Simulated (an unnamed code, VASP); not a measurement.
## Two plane-wave programs on CsH

INCAR

```
PREC = Accurate
ENCUT = 520
EDIFF = 1E-6
ISMEAR = 0
SIGMA = 0.05
LREAL = False
LASPH = True
NELM = 80
ALGO = Normal
ISIF = 2
LWAVE = False
LCHARG = False
GGA = CA
NBANDS = 12
```

Contents of KPOINTS:

```
regular mesh
0
Gamma
  8 8 8
```

The input POSCAR:

```
CsH
1.0
    0.0000000000      3.1880000000      3.1880000000
    3.1880000000      0.0000000000      3.1880000000
    3.1880000000      3.1880000000      0.0000000000
Cs H
1 1
Direct
    0.0294071518      0.0294071518     -0.0294071518
    0.5000000000      0.5000000000      0.5000000000
```

Input for the unnamed code:

```yaml
crystal:
  lattice:
    - [0.0, 3.188, 3.188]
    - [3.188, 0.0, 3.188]
    - [3.188, 3.188, 0.0]
  atoms:
    - { symbol: Cs, position: [0.0294071518, 0.0294071518, -0.0294071518] }
    - { symbol: H, position: [0.5, 0.5, 0.5] }
basis:
  ecutwfc: 420
kpoints:
  mp_grid: { grid: [8, 8, 8] }
hamiltonian:
  xc: lda
scf:
  occupations: { method: gaussian, width: 0.05 }
output:
  forces: true
  stress: true
  eigenvalues: true
```

Change from the starting cell: all Cs atoms moved +0.188 Å, as atom 1 along Cartesian [0 0 1].

Alike in both runs: task single point; functional LDA; k mesh 8 × 8 × 8; occupations gaussian, width 0.05 eV; no spin polarisation.

```csv
,VASP,unnamed code
version,VASP 6.6.1,unnamed code
potentials or method,"VASP PAW LDA potentials, release 64 (Cs_sv, H)","scalar-relativistic, plane waves, PAW"
plane-wave cutoff (eV),520,420
valence electrons in the cell,10,10
```

```tsv
	VASP	unnamed code	unnamed code less VASP
gap on the k mesh at the Fermi level (eV)	1.97	1.99	+0.017
least direct gap on the mesh (eV)	1.97	1.99	+0.017
pressure (GPa)	-1.2	-1.2	-0.02
traceless stress, the component that is largest in VASP (GPa)	0.23	0.23	-0.005
rms of the force components (eV/Å)	0.055	0.054	-0.0009
```

LDA's correlation is that of Perdew and Zunger in VASP and of Perdew and Wang (1992) in the unnamed code. Atom by atom the forces differ by 0.001 eV/Å (rms over components).

Spin-orbit coupling is off throughout.

How long it took:

|  | unnamed code | VASP |
| --- | --- | --- |
| wall time | 1.9 s | not given |
| run on | 1 thread | 1 core |
| processor | virtual AMD Turin (Zen 5) | AMD EPYC 7R13 (Zen 3) |
| launch command | `dft run input.yaml --threads 1 --pin off --max-ram 2560MiB --backend cpu --events-out ev --progress --plain --runs-dir out` | `mpirun -np 1 vasp_std > vasp.out` |

Each time is that of a single run on a shared host, so it is rough. A time includes anything else that the run computed. The unnamed code was a development build.
